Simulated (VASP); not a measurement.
ZnSe, 2 atoms in the cell. The cell holds a slab with vacuum, 2 atoms: a = 4.203 Å, b = 4.203 Å, c = 28.000 Å, α = 90.00°, β = 90.00°, γ = 120.00°. 

| Property | Result |
| --- | --- |
| Program | VASP 6.6.1 |
| Task | single point |
| Functional | PBE |
| Dispersion | D3(BJ) |
| Potentials or basis | VASP PAW PBE potentials, release 64 (Zn, Se) |
| Cutoff | 400 eV |
| k mesh | 9 × 9 × 1 |
| Occupations | gaussian, width 0.02 eV |
| Spin | no spin polarisation |
| Dipole correction | yes |
| Further INCAR settings | ALGO = Normal; EDIFF = 1e-06; NBANDS = 16; NELMDL = -8 |

Potentials or basis: VASP PAW PBE potentials, release 64 (Zn, Se).

The run is started by

```sh
$ cat potpaw_PBE.64/Zn/POTCAR potpaw_PBE.64/Se/POTCAR > POTCAR
$ mpirun -np 1 vasp_std > vasp.out
```

Hardware: 1 thread of Intel Xeon 8259CL (shared host).

Q: Estimate the wall time of this run.

A: Run time: 2.8 min on 1 thread of Intel Xeon 8259CL, on a shared host, peak memory 0.41 GiB. Counts: scf iterations 26, k points 12.
